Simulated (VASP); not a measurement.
# SnO (Fm-3m) in VASP: further runs, part 2 of 2

VASP 6.6.1. Earlier steps stand in the parts before.

### 3 Relaxation of cell and atoms, PBE

This run uses another cell than the first one, of 16.72 Å³/atom.

Contents of INCAR:

```
SYSTEM = SnO
ALGO = Normal
EDIFF = 1E-6
EDIFFG = -0.01
ENCUT = 600
GGA = PE
IBRION = 2
ISIF = 3
ISMEAR = 0
LASPH = .TRUE.
LCHARG = .FALSE.
LREAL = .FALSE.
LWAVE = .FALSE.
NELM = 100
NSW = 80
PREC = Accurate
SIGMA = 0.02
```

Contents of KPOINTS:

```
k-points
0
G
  10 10 10
  0 0 0
```

Contents of POSCAR:

```
SnO
1.0
    0.0000000000      2.5570207472      2.5570207472
    2.5570207472      0.0000000000      2.5570207472
    2.5570207472      2.5570207472      0.0000000000
Sn O
1 1
Direct
    0.0000000000      0.0000000000      0.0000000000
    0.5000000000      0.5000000000      0.5000000000
```

Potentials or basis: VASP PAW PBE potentials, release 64 (Sn_d, O).

Command:

```bash
cat potpaw_PBE.64/Sn_d/POTCAR potpaw_PBE.64/O/POTCAR > POTCAR
mpirun -np 1 vasp_std > vasp.out
```

OUTCAR:

```text
SYSTEM = SnO
   EDIFF = 1E-6
   EDIFFG = -0.01
   ENCUT = 600
   GGA = PE
   IBRION = 2
   ISIF = 3
   ISMEAR = 0
   LASPH = .TRUE.
   LREAL = .FALSE.
   NELM = 100
   NSW = 80
   PREC = Accurate

 ion  position               nearest neighbor table
   1  0.000  0.000  0.000-   2 2.56   2 2.56   2 2.56   2 2.56   2 2.56   2 2.56
   2  0.500  0.500  0.500-   1 2.56   1 2.56   1 2.56   1 2.56   1 2.56   1 2.56

  LATTYP: Found a face centered cubic cell.
 ALAT       =     5.1140414944

  Lattice vectors:

 A1 = (   0.0000000000,   2.5570207472,   2.5570207472)
 A2 = (   2.5570207472,   0.0000000000,   2.5570207472)
 A3 = (   2.5570207472,   2.5570207472,   0.0000000000)

Analysis of symmetry for initial positions (statically):
=====================================================================
 Subroutine PRICEL returns:
 Original cell was already a primitive cell.

 Routine SETGRP: Setting up the symmetry group for a
 face centered cubic supercell.

 Subroutine GETGRP returns: Found 48 space group operations
 (whereof 48 operations were pure point group operations)
 out of a pool of 48 trial point group operations.

The static configuration has the point symmetry O_h .

Analysis of symmetry for dynamics (positions and initial velocities):
=====================================================================
 Subroutine PRICEL returns:
 Original cell was already a primitive cell.

 Routine SETGRP: Setting up the symmetry group for a
 face centered cubic supercell.

 Subroutine GETGRP returns: Found 48 space group operations
 (whereof 48 operations were pure point group operations)
 out of a pool of 48 trial point group operations.

The dynamic configuration has the point symmetry O_h .

 Subroutine INISYM returns: Found 48 space group operations
 (whereof 48 operations are pure point group operations),
 and found     1 'primitive' translations

[... 174 lines left out ...]
  free  energy   TOTEN  =       -10.4796645770 eV

  energy  without entropy=      -10.4796645770  energy(sigma->0) =      -10.47966458

--------------------------------------- Ionic step        2  -------------------------------------------

 number of electron      20.0000001 magnetization

 Free energy of the ion-electron system (eV)
  ---------------------------------------------------
  ext. energy  EPLUGINS =         0.00000000
  ---------------------------------------------------
  free energy    TOTEN  =       -10.47970695 eV

  energy without entropy =      -10.47970695  energy(sigma->0) =      -10.47970695

 E-fermi :   7.4630     XC(G=0): -10.7089

 val. band max:        7.3185679630   @ k =  -0.4000   0.2000   0.1000
 cond. band min:       8.0091832805   @ k =   0.5000   0.1000   0.0000
 fundamental gap:      0.6906153176
 Fermi energy:         7.4629695877

 k-point     1 :       0.0000    0.0000    0.0000
  band No.  band energies     occupation
      1     -14.0116      2.00000
      2     -14.0116      2.00000
      3     -14.0116      2.00000
      4     -13.9470      2.00000
      5     -13.9470      2.00000
      6     -10.9877      2.00000
      7       0.8024      2.00000
      8       4.3320      2.00000
      9       4.3320      2.00000
     10       4.3320      2.00000
     11      15.0468      0.00000
     12      15.0468      0.00000
     13      15.0468      0.00000
     14      17.5333      0.00000
[... 377 lines left out ...]
      1     -14.0957      2.00000
      2     -14.0385      2.00000
      3     -13.9463      2.00000
      4     -13.9444      2.00000
      5     -13.9172      2.00000
      6     -10.2207      2.00000
      7       0.3345      2.00000
      8       3.3179      2.00000
      9       3.5594      2.00000
     10       5.0665      2.00000
     11      10.1947      0.00000
     12      12.1798      0.00000
     13      13.1229      0.00000
     14      14.3684      0.00000

 [... further k-points ...]

------------------------ aborting loop because EDIFF is reached ----------------------------------------

  FORCE on cell =-STRESS in cart. coord.  units (eV):
  Direction    XX          YY          ZZ          XY          YZ          ZX
  --------------------------------------------------------------------------------------
  -------------------------------------------------------------------------------------
  Total        0.0004086      0.0004086      0.0004086      0.0000000      0.0000000      0.0000000
  in kB        0.0195403      0.0195403      0.0195403      0.0000000      0.0000000      0.0000000
  external PRESSURE =       0.0195403 kB  Pullay stress =       0.0000000 kB

 VOLUME and BASIS-vectors are now :
 -----------------------------------------------------------------------------
  energy-cutoff  :      600.00
  volume of cell :       33.51
      direct lattice vectors                 reciprocal lattice vectors
     0.000000000  2.558783036  2.558783036    -0.195405391  0.195405391  0.195405391
     2.558783036 -0.000000000  2.558783036     0.195405391 -0.195405391  0.195405391
     2.558783036  2.558783036 -0.000000000     0.195405391  0.195405391 -0.195405391

 POSITION                                       TOTAL-FORCE (eV/Angst)
 -----------------------------------------------------------------------------------
      5.11757      5.11757      5.11757        -0.000000     -0.000000     -0.000000
      2.55878      2.55878      2.55878         0.000000      0.000000      0.000000
 -----------------------------------------------------------------------------------
    total drift:                                0.000000      0.000000      0.000000

  FREE ENERGIE OF THE ION-ELECTRON SYSTEM (eV)
  ---------------------------------------------------
  free  energy   TOTEN  =       -10.4797069499 eV

  energy  without entropy=      -10.4797069499  energy(sigma->0) =      -10.47970695

 reached required accuracy - stopping structural energy minimisation
```

OSZICAR:

```text
N       E                     dE             d eps       ncg     rms          rms(c)
DAV:   1     0.161437951106E+03    0.16144E+03   -0.11553E+04  1334   0.226E+03
DAV:   2     0.246210158441E+01   -0.15898E+03   -0.15391E+03  1532   0.478E+02
DAV:   3    -0.120119892484E+02   -0.14474E+02   -0.14360E+02  1502   0.126E+02
DAV:   4    -0.123455894558E+02   -0.33360E+00   -0.33349E+00  1456   0.212E+01
[... 13 lines left out ...]
DAV:   3    -0.104797551938E+02    0.14312E-03   -0.56969E-04  1892   0.323E-01    0.389E-02
DAV:   4    -0.104797121190E+02    0.43075E-04   -0.13129E-04  1784   0.198E-01    0.574E-03
DAV:   5    -0.104797088012E+02    0.33178E-05   -0.62238E-06  1448   0.335E-02    0.238E-03
DAV:   6    -0.104797073034E+02    0.14979E-05   -0.64304E-07   712   0.958E-03    0.760E-04
DAV:   7    -0.104797069499E+02    0.35349E-06   -0.14480E-07   664   0.437E-03
   2 F= -.10479707E+02 E0= -.10479707E+02  d E =-.423729E-04
```

CONTCAR:

```text
SnO
   1.00000000000000
     0.0000000000000000    2.5587830363150603    2.5587830363150603
     2.5587830363150603   -0.0000000000000000    2.5587830363150603
     2.5587830363150603    2.5587830363150603   -0.0000000000000000
  Sn              O
     1     1
Direct
     1.0000000000000000    1.0000000000000000    1.0000000000000000
     0.5000000000000000    0.5000000000000000    0.5000000000000000

  0.00000000E+00  0.00000000E+00  0.00000000E+00
  0.00000000E+00  0.00000000E+00  0.00000000E+00
```

Run time: 49 s. Hardware: 1 thread of Intel Xeon Platinum 8259CL at 2.50GHz (Skylake/Cascade Lake), shared host; peak memory 0.19 GiB.

Results:

```
Free energy                           : -10.4797 eV
Relaxed volume                        : 16.75 Å³/atom
Relaxed cell                          : a = 3.619 Å, b = 3.619 Å, c = 3.619 Å, α = 60.00°, β = 60.00°, γ = 60.00°
Space group after relaxing (to 0.1 Å) : Fm-3m (No. 225)
Energy gained by relaxing             : 0.0 meV/atom
Ionic steps                           : 2
Pressure after relaxing               : 0.0 GPa
Band gap on the k mesh                : 0.69 eV (least direct gap 0.74 eV)
```

Final structure:
```
CELL_PARAMETERS angstrom
0.00000 2.55878 2.55878
2.55878 0.00000 2.55878
2.55878 2.55878 0.00000
ATOMIC_POSITIONS crystal
Sn 0.00000 0.00000 0.00000
O 0.50000 0.50000 0.50000
```

Caveat: spin-orbit coupling is left out, which moves the levels of the heavy elements. A k mesh can miss the band edges.
